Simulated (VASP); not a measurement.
# MgS (Fm-3m) in VASP: notebook

The runs below take MgS through single point, with PBEsol.

Everything below comes from runs of VASP 6.6.1. Logs are shortened: lines on timing, memory, paths and dates and some standing lists are left out, and cuts for length are marked.

### Step 1. The cell of the first run

Symmetry: Fm-3m, No. 225, cubic system. Conventional cell: a = 5.698 Å, b = 5.698 Å, c = 5.698 Å, α = 90.00°, β = 90.00°, γ = 90.00°. Mg (site symmetry m-3m) has 6 S at 2.85 Å within 3.8 Å. S (site symmetry m-3m) has 6 Mg at 2.85 Å within 3.8 Å.

### Step 2. Single point, PBEsol (Hg replaced by Mg, lengths x 1.023, strained)

The input, INCAR:

```
SYSTEM = MgS
ALGO = Normal
EDIFF = 1E-6
ENCUT = 600
GGA = PS
GGA_COMPAT = .FALSE.
ISIF = 2
ISMEAR = 0
LASPH = .TRUE.
LCHARG = .FALSE.
LREAL = .FALSE.
LWAVE = .FALSE.
NBANDS = 11
NELM = 120
PREC = Accurate
SIGMA = 0.1
```

The input, KPOINTS:

```
k-points
0
G
  6 6 6
  0 0 0
```

The input, POSCAR:

```
MgS
1.0
    0.0000000000      2.8491285864      2.8491285864
    2.8491285864      0.0000000000      2.8491285864
    2.8491285864      2.8491285864      0.0000000000
Mg S
1 1
Direct
    0.0000000000      0.0000000000      0.0000000000
    0.5000000000      0.5000000000      0.5000000000
```

Potentials or basis: VASP PAW PBE potentials, release 64 (Mg, S).

Launch:

```
> cat potpaw_PBE.64/Mg/POTCAR potpaw_PBE.64/S/POTCAR > POTCAR
> mpirun -np 1 vasp_std > vasp.out
```

OUTCAR:

```text
SYSTEM = MgS
   EDIFF = 1E-6
   ENCUT = 600
   GGA = PS
   ISIF = 2
   ISMEAR = 0
   LASPH = .TRUE.
   LREAL = .FALSE.
   NELM = 120
   PREC = Accurate

 ion  position               nearest neighbor table
   1  0.000  0.000  0.000-   2 2.85   2 2.85   2 2.85   2 2.85   2 2.85   2 2.85
   2  0.500  0.500  0.500-   1 2.85   1 2.85   1 2.85   1 2.85   1 2.85   1 2.85

  LATTYP: Found a face centered cubic cell.
 ALAT       =     5.6982571728

  Lattice vectors:

 A1 = (   0.0000000000,   2.8491285864,   2.8491285864)
 A2 = (   2.8491285864,   0.0000000000,   2.8491285864)
 A3 = (   2.8491285864,   2.8491285864,   0.0000000000)

Analysis of symmetry for initial positions (statically):
=====================================================================
 Subroutine PRICEL returns:
 Original cell was already a primitive cell.

 Routine SETGRP: Setting up the symmetry group for a
 face centered cubic supercell.

 Subroutine GETGRP returns: Found 48 space group operations
 (whereof 48 operations were pure point group operations)
 out of a pool of 48 trial point group operations.

The static configuration has the point symmetry O_h .

Analysis of symmetry for dynamics (positions and initial velocities):
=====================================================================
 Subroutine PRICEL returns:
 Original cell was already a primitive cell.

 Routine SETGRP: Setting up the symmetry group for a
 face centered cubic supercell.

 Subroutine GETGRP returns: Found 48 space group operations
 (whereof 48 operations were pure point group operations)
 out of a pool of 48 trial point group operations.

The dynamic configuration has the point symmetry O_h .

 Subroutine INISYM returns: Found 48 space group operations
 (whereof 48 operations are pure point group operations),
 and found     1 'primitive' translations

----------------------------------------------------------------------------------------

                                     Primitive cell

  volume of cell :      46.2558

  direct lattice vectors                    reciprocal lattice vectors
     0.000000000  2.849128586  2.849128586    -0.175492255  0.175492255  0.175492255
     2.849128586  0.000000000  2.849128586     0.175492255 -0.175492255  0.175492255
     2.849128586  2.849128586  0.000000000     0.175492255  0.175492255 -0.175492255

  length of vectors
     4.029276288  4.029276288  4.029276288     0.303961502  0.303961502  0.303961502

  position of ions in fractional coordinates (direct lattice)
     0.000000000  0.000000000  0.000000000
     0.500000000  0.500000000  0.500000000

  ion indices of the primitive-cell ions
   primitive index   ion index
                 1           1
                 2           2

----------------------------------------------------------------------------------------

 KPOINTS: k-points

Automatic generation of k-mesh.
 Grid dimensions read from file:
 generate k-points for:    6    6    6

 Generating k-lattice:

  Cartesian coordinates                     Fractional coordinates (reciprocal lattice)
    -0.029248709  0.029248709  0.029248709     0.166666667  0.000000000  0.000000000
     0.029248709 -0.029248709  0.029248709     0.000000000  0.166666667  0.000000000
     0.029248709  0.029248709 -0.029248709     0.000000000  0.000000000  0.166666667

  Length of vectors
     0.050660250  0.050660250  0.050660250

  Shift w.r.t. Gamma in fractional coordinates (k-lattice)
     0.000000000  0.000000000  0.000000000

 Subroutine IBZKPT returns following result:
 ===========================================

 Found     16 irreducible k-points:

 Following reciprocal coordinates:
            Coordinates               Weight
  0.000000  0.000000  0.000000      1.000000
  0.166667  0.000000  0.000000      8.000000
  0.333333  0.000000  0.000000      8.000000
  0.500000  0.000000  0.000000      4.000000
  0.166667  0.166667  0.000000      6.000000
  0.333333  0.166667  0.000000     24.000000
[... 8 lines left out ...]
 -0.333333  0.333333  0.166667     24.000000
 -0.333333  0.500000  0.166667     12.000000
   k-points           NKPTS =     16   k-points in BZ     NKDIM =     16   number of bands    NBANDS=     11
   number of dos      NEDOS =    301   number of ions     NIONS =      2
   total plane-waves  NPLWV =  32768
   dimension x,y,z NGX =    32 NGY =   32 NGZ =   32
   dimension x,y,z NGXF=    64 NGYF=   64 NGZF=   64
   ions per type =               1   1
   NGX,Y,Z   is equivalent  to a cutoff of  13.20, 13.20, 13.20 a.u.
   NGXF,Y,Z  is equivalent  to a cutoff of  26.41, 26.41, 26.41 a.u.
 SYSTEM =  MgS
   PREC   = accura    normal or accurate (medium, high low for compatibility)
   ISTART =      0    job   : 0-new  1-cont  2-samecut
   ICHARG =      2    charge: 1-file 2-atom 10-const
   ISPIN  =      1    spin polarized calculation?
   LNONCOLLINEAR =      F non collinear calculations
   LSORBIT =      F    spin-orbit coupling
   LASPH  =      T    aspherical Exc in radial PAW
   ENCUT  =  600.0 eV  44.10 Ry    6.64 a.u.   8.05  8.05  8.05*2*pi/ulx,y,z
   NELM   =    120;   NELMIN=  2; NELMDL= -5     # of ELM steps
   EDIFF  = 0.1E-05   stopping-criterion for ELM
   LREAL  =      F    real-space projection
   EDIFFG = 0.1E-04   stopping-criterion for IOM
   NSW    =      0    number of steps for IOM
   IBRION =     -1    ionic relax: 0-MD 1-quasi-New 2-CG
   NFREE  =      0    steps in history (QN), initial steepest desc. (CG)
   ISIF   =      2    stress and relaxation
   ISYM   =      2    0-nonsym 1-usesym 2-fastsym
   POTIM  = 0.5000    time-step for ionic-motion
   TEBEG  =    0.0;   TEEND  =   0.0 temperature during run
   PSTRESS=    0.0 pullay stress
   NELECT =       8.0000    total number of electrons
   NUPDOWN=      -1.0000    fix difference up-down
   EMIN   =  10.00;   EMAX   =-10.00  energy-range for DOS
   EFERMI =   0.00;   METHOD = LEGACY
   ISMEAR =     0;   SIGMA  =   0.10  broadening in eV -4-tet -1-fermi 0-gaus
   EFERMI_NEDOS =   21; number of points for ismear=-14 and -15
   IALGO  =     38    algorithm
   IMIX   =      4    mixing-type and parameters
     AMIX     =   0.40;   BMIX     =  1.00
     AMIX_MAG =   1.60;   BMIX_MAG =  1.00
  volume/ion in A,a.u.               =      23.13       156.07
  Fermi-wavevector in a.u.,A,eV,Ry     =   0.912115  1.723647 11.319410  0.831953
  Thomas-Fermi vector in A             =   2.036473
   LORBIT       =      0    0 simple, 1 ext, 2 COOP (PROOUT), +10 PAW based schemes
   GGA     = PS    functional components
   LHFCALC =     F    Hartree Fock is set to
   AEXX    =    0.0000 exact exchange contribution
   IVDW    =     0    specifies the selected vdW correction
   LEPSILON=     F    determine dielectric tensor
   LRPA    =     F    only Hartree local field effects (RPA)
 non-spin polarized calculation
 Gauss-broadening in eV      SIGMA  =   0.10
  energy-cutoff  :      600.00
  volume of cell :       46.26
 maximum number of plane-waves:      1572
   NGX = 17   NGY = 17   NGZ = 17

 number of electron       8.0000001 magnetization

 Free energy of the ion-electron system (eV)
  ---------------------------------------------------
  ext. energy  EPLUGINS =         0.00000000
  ---------------------------------------------------
  free energy    TOTEN  =        -8.49625777 eV

  energy without entropy =       -8.49625777  energy(sigma->0) =       -8.49625777

 E-fermi :   2.0704     XC(G=0):  -8.7606

 val. band max:        1.5812189082   @ k =   0.0000   0.0000   0.0000
 cond. band min:       3.4038273193   @ k =   0.0000   0.0000   0.0000
 fundamental gap:      1.8226084111
 Fermi energy:         2.0703809373

 k-point     1 :       0.0000    0.0000    0.0000
  band No.  band energies     occupation
      1      -9.8235      2.00000
      2       1.5812      2.00000
      3       1.5812      2.00000
      4       1.5812      2.00000
      5       3.4038      0.00000
      6       9.4542      0.00000
      7       9.4542      0.00000
      8       9.4542      0.00000
      9      11.4908      0.00000
     10      11.4908      0.00000
     11      12.4661      0.00000

 k-point     2 :       0.1667    0.0000    0.0000
  band No.  band energies     occupation
      1      -9.6616      2.00000
      2       0.1934      2.00000
      3       1.4838      2.00000
      4       1.4838      2.00000
      5       4.6630      0.00000
      6       8.7461      0.00000
      7       9.4189      0.00000
      8       9.4189      0.00000
      9      10.6219      0.00000
     10      10.6219      0.00000
     11      11.9701      0.00000

 k-point     3 :       0.3333    0.0000    0.0000
  band No.  band energies     occupation
      1      -9.2945      2.00000
      2      -1.4021      2.00000
      3       1.3095      2.00000
      4       1.3095      2.00000
      5       5.5062      0.00000
      6       8.3981      0.00000
      7       8.3981      0.00000
      8       8.7028      0.00000
      9      11.6090      0.00000
     10      12.2694      0.00000
     11      12.2694      0.00000

 k-point     4 :       0.5000    0.0000    0.0000
  band No.  band energies     occupation
      1      -9.0818      2.00000
      2      -2.0590      2.00000
      3       1.2309      2.00000
      4       1.2309      2.00000
      5       5.5457      0.00000
      6       7.9906      0.00000
      7       7.9906      0.00000
      8       8.8946      0.00000
      9      12.1878      0.00000
     10      14.8999      0.00000
     11      14.9000      0.00000
[... 127 lines left out ...]
 k-point    14 :       0.5000    0.3333    0.1667
  band No.  band energies     occupation
      1      -9.0563      2.00000
      2      -1.2283      2.00000
      3       0.0751      2.00000
      4       0.7543      2.00000
      5       5.8041      0.00000
      6       7.8134      0.00000
      7       7.9897      0.00000
      8       9.8151      0.00000
      9      11.7749      0.00000
     10      14.4853      0.00000
     11      15.1073      0.00000

 k-point    15 :      -0.3333    0.3333    0.1667
  band No.  band energies     occupation
      1      -8.9168      2.00000
      2      -1.3101      2.00000
      3      -0.3204      2.00000
      4       0.4846      2.00000
      5       5.9242      0.00000
      6       7.4941      0.00000
      7       9.2169      0.00000
      8       9.3930      0.00000
      9      12.3185      0.00000
     10      13.1546      0.00000
     11      15.6933      0.00000

 k-point    16 :      -0.3333    0.5000    0.1667
  band No.  band energies     occupation
      1      -8.8629      2.00000
      2      -1.0922      2.00000
      3      -0.2166      2.00000
      4      -0.0509      2.00000
      5       5.0427      0.00000
      6       7.7002      0.00000
      7       9.3578      0.00000
      8       9.9719      0.00000
      9      12.7598      0.00000
     10      14.4454      0.00000
     11      14.9629      0.00000

------------------------ aborting loop because EDIFF is reached ----------------------------------------

  FORCE on cell =-STRESS in cart. coord.  units (eV):
  Direction    XX          YY          ZZ          XY          YZ          ZX
  --------------------------------------------------------------------------------------
  -------------------------------------------------------------------------------------
  Total       -3.6296750     -3.6296750     -3.6296750      0.0000000      0.0000000     -0.0000000
  in kB     -125.7222582   -125.7222582   -125.7222582      0.0000000      0.0000000     -0.0000000
  external PRESSURE =    -125.7222582 kB  Pullay stress =       0.0000000 kB

 VOLUME and BASIS-vectors are now :
 -----------------------------------------------------------------------------
  energy-cutoff  :      600.00
  volume of cell :       46.26
      direct lattice vectors                 reciprocal lattice vectors
     0.000000000  2.849128586  2.849128586    -0.175492255  0.175492255  0.175492255
     2.849128586  0.000000000  2.849128586     0.175492255 -0.175492255  0.175492255
     2.849128586  2.849128586  0.000000000     0.175492255  0.175492255 -0.175492255

 POSITION                                       TOTAL-FORCE (eV/Angst)
 -----------------------------------------------------------------------------------
      0.00000      0.00000      0.00000        -0.000000     -0.000000      0.000000
      2.84913      2.84913      2.84913         0.000000      0.000000      0.000000
 -----------------------------------------------------------------------------------
    total drift:                               -0.000000     -0.000000      0.000000

  FREE ENERGIE OF THE ION-ELECTRON SYSTEM (eV)
  ---------------------------------------------------
  free  energy   TOTEN  =        -8.4962577737 eV

  energy  without entropy=       -8.4962577737  energy(sigma->0) =       -8.49625777
```

Run time: 11 s. Hardware: 1 thread of Intel Xeon 8259CL, shared host; peak memory 0.17 GiB.

What came out:

- Free energy: -8.4963 eV
- Pressure: -12.6 GPa
- Band gap on the k mesh: 1.82 eV, direct

Levels at points of the mesh, in eV from the valence-band top:
```tsv
k point	band 2	band 3	band 4	band 5	band 6	band 7
(0.00, 0.00, 0.00)	0.00	0.00	0.00	1.82	7.87	7.87
(0.50, 0.00, 0.00)	-3.64	-0.35	-0.35	3.96	6.41	6.41
(0.50, 0.50, 0.00)	-3.02	-1.18	-1.18	2.10	4.85	9.43
```

Caveat: the cell differs from its parent crystal (Hg replaced by Mg, lengths x 1.023, strained); the PAW data sets were made with another functional, which shifts forces and pressure a little. A k mesh can miss the band edges.

### Step 3. Single point, PBEsol (Hg replaced by Mg, lengths x 1.023, strained)

The input, INCAR:

```
SYSTEM = MgS
PREC = Accurate
ENCUT = 600
EDIFF = 1E-6
ISMEAR = 0
SIGMA = 0.02
LREAL = .FALSE.
LASPH = .TRUE.
NELM = 120
ALGO = Normal
ISIF = 2
LWAVE = .FALSE.
LCHARG = .FALSE.
GGA = PS
NBANDS = 11
GGA_COMPAT = .FALSE.
```

The input, KPOINTS:

```
Automatic mesh
0
G
  8 8 8
  0 0 0
```

POSCAR is that of step 2.

Potentials or basis: VASP PAW PBE potentials, release 64 (Mg, S).

Launch:

```
> cat potpaw_PBE.64/Mg/POTCAR potpaw_PBE.64/S/POTCAR > POTCAR
> mpirun -np 1 vasp_std > vasp.out
```

OUTCAR:

```text
SYSTEM = MgS
   PREC = Accurate
   ENCUT = 600
   EDIFF = 1E-6
   ISMEAR = 0
   LREAL = .FALSE.
   LASPH = .TRUE.
   NELM = 120
   ISIF = 2
   GGA = PS

 ion  position               nearest neighbor table
   1  0.000  0.000  0.000-   2 2.85   2 2.85   2 2.85   2 2.85   2 2.85   2 2.85
   2  0.500  0.500  0.500-   1 2.85   1 2.85   1 2.85   1 2.85   1 2.85   1 2.85

  LATTYP: Found a face centered cubic cell.
 ALAT       =     5.6982571728

  Lattice vectors:

 A1 = (   0.0000000000,   2.8491285864,   2.8491285864)
 A2 = (   2.8491285864,   0.0000000000,   2.8491285864)
[... 522 lines left out ...]

  FORCE on cell =-STRESS in cart. coord.  units (eV):
  Direction    XX          YY          ZZ          XY          YZ          ZX
  --------------------------------------------------------------------------------------
  -------------------------------------------------------------------------------------
  Total       -3.6313533     -3.6313533     -3.6313533      0.0000000      0.0000000      0.0000000
  in kB     -125.7803904   -125.7803904   -125.7803904      0.0000000      0.0000000      0.0000000
  external PRESSURE =    -125.7803904 kB  Pullay stress =       0.0000000 kB

 VOLUME and BASIS-vectors are now :
 -----------------------------------------------------------------------------
  energy-cutoff  :      600.00
  volume of cell :       46.26
      direct lattice vectors                 reciprocal lattice vectors
     0.000000000  2.849128586  2.849128586    -0.175492255  0.175492255  0.175492255
     2.849128586  0.000000000  2.849128586     0.175492255 -0.175492255  0.175492255
     2.849128586  2.849128586  0.000000000     0.175492255  0.175492255 -0.175492255

 POSITION                                       TOTAL-FORCE (eV/Angst)
 -----------------------------------------------------------------------------------
      0.00000      0.00000      0.00000        -0.000000      0.000000     -0.000000
      2.84913      2.84913      2.84913         0.000000     -0.000000      0.000000
 -----------------------------------------------------------------------------------
    total drift:                               -0.000000     -0.000000      0.000000

  FREE ENERGIE OF THE ION-ELECTRON SYSTEM (eV)
  ---------------------------------------------------
  free  energy   TOTEN  =        -8.4982558729 eV

  energy  without entropy=       -8.4982558729  energy(sigma->0) =       -8.49825587
```

OSZICAR:

```text
N       E                     dE             d eps       ncg     rms          rms(c)
DAV:   1     0.249950600618E+02    0.24995E+02   -0.37955E+03   670   0.651E+02
DAV:   2    -0.698558351768E+01   -0.31981E+02   -0.30247E+02   821   0.996E+01
DAV:   3    -0.900630885430E+01   -0.20207E+01   -0.20178E+01   802   0.267E+01
DAV:   4    -0.902191709624E+01   -0.15608E-01   -0.15607E-01   771   0.288E+00
DAV:   5    -0.902205235397E+01   -0.13526E-03   -0.13526E-03   776   0.260E-01    0.336E+00
DAV:   6    -0.855532075799E+01    0.46673E+00   -0.12380E+00   727   0.376E+00    0.234E+00
DAV:   7    -0.850653255840E+01    0.48788E-01   -0.19205E-01   768   0.167E+00    0.162E+00
DAV:   8    -0.849880907530E+01    0.77235E-02   -0.20710E-02   668   0.822E-01    0.742E-01
DAV:   9    -0.849830418433E+01    0.50489E-03   -0.11559E-03   734   0.163E-01    0.390E-01
DAV:  10    -0.849825580751E+01    0.48377E-04   -0.22387E-04   734   0.641E-02    0.854E-02
DAV:  11    -0.849825607771E+01   -0.27021E-06   -0.32026E-05   758   0.226E-02    0.272E-02
DAV:  12    -0.849825587289E+01    0.20483E-06   -0.49265E-07   430   0.428E-03
   1 F= -.84982559E+01 E0= -.84982559E+01  d E =-.717901E-28
```

Wall time 24 s (1 thread of Intel Xeon 8259CL, shared host); peak memory 0.18 GiB.

Results:

```yaml
Free_energy: -8.4983 eV
Pressure: -12.6 GPa
Band_gap_on_the_k_mesh: 1.82 eV, direct
```

Caveat: the cell differs from its parent crystal (Hg replaced by Mg, lengths x 1.023, strained); the PAW data sets were made with another functional, which shifts forces and pressure a little.
